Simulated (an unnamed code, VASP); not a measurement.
Two plane-wave programs on W3C

The input INCAR:

```
SYSTEM = W3C
ALGO = Normal
DIPOL = 0.5 0.5 0.354
EDIFF = 1E-7
ENCUT = 520
GGA = PS
IDIPOL = 3
ISIF = 2
ISMEAR = 0
LASPH = .TRUE.
LCHARG = .FALSE.
LDIPOL = .TRUE.
LREAL = .FALSE.
LWAVE = .FALSE.
NBANDS = 31
NELM = 60
PREC = Accurate
SIGMA = 0.1
```

KPOINTS

```
k-points
0
G
  10 10 1
  0 0 0
```

POSCAR

```
W3C
1.0
    2.7317561349      0.0000000000      0.0000000000
   -0.9105853783      2.5755243833      0.0000000000
    0.0000000000      0.0000000000     21.3158546942
W C
3 1
Direct
    0.5000000000      0.5000000000      0.1876537468
    0.0000000000      0.0000000000      0.2888907691
    0.5000000000      0.5000000000      0.3901253228
    0.5000000000      0.5000000000      0.5510384107
```

Input for the unnamed code:

```yaml
crystal:
  lattice:
    - [2.7317561349, 0.0, 0.0]
    - [-0.9105853783, 2.5755243833, 0.0]
    - [0.0, 0.0, 21.3158546942]
  atoms:
    - { symbol: W, position: [0.5, 0.5, 0.1876537468] }
    - { symbol: W, position: [0.0, 0.0, 0.2888907691] }
    - { symbol: W, position: [0.5, 0.5, 0.3901253228] }
    - { symbol: C, position: [0.5, 0.5, 0.5510384107] }
basis:
  ecutwfc: 420
kpoints:
  mp_grid: { grid: [10, 10, 1] }
hamiltonian:
  xc: pbesol
scf:
  occupations: { method: gaussian, width: 0.1 }
output:
  forces: true
  eigenvalues: true
efield:
  axis: 3
  dipole_correction: true
  ramp_width: 0.04
```

Alike in both runs: task single point; functional PBEsol; k mesh 10 × 10 × 1; occupations gaussian, width 0.1 eV; no spin polarisation.

|  | VASP | unnamed code |
| --- | --- | --- |
| version | VASP 6.6.1 | unnamed code |
| potentials or method | VASP PAW PBE potentials, release 64 (W_sv, C) | scalar-relativistic, plane waves, PAW |
| plane-wave cutoff (eV) | 520 | 420 |
| valence electrons in the cell | 46 | 46 |

The unnamed code gave:

* gap on the k mesh at the Fermi level (eV): none
* rms of the force components (eV/Å): 0.343

Estimate VASP's values.

gap on the k mesh at the Fermi level (eV): none; rms of the force components (eV/Å): 0.352.

VASP's potentials were made for PBE, not for PBEsol. Atom by atom the forces differ by 0.016 eV/Å (rms over components). A gap of «none» marks a metal or a gap that the smearing closes.

Spin-orbit coupling is off throughout.

How long it took:

|  | unnamed code | VASP |
| --- | --- | --- |
| wall time | 16 s | not given |
| run on | 1 thread | 1 core |
| processor | Intel Xeon Platinum 8375C (Ice Lake) | Intel Xeon 8259CL |
| launch command | `dft run input.yaml --threads 1 --pin off --max-ram 3072MiB --backend cpu --events-out ev --progress --plain --runs-dir out` | `mpirun -np 1 vasp_std > vasp.out` |

Each time is that of a single run on a host shared with other jobs, which can slow it. A time includes anything else that the run computed. The unnamed code was a development build.
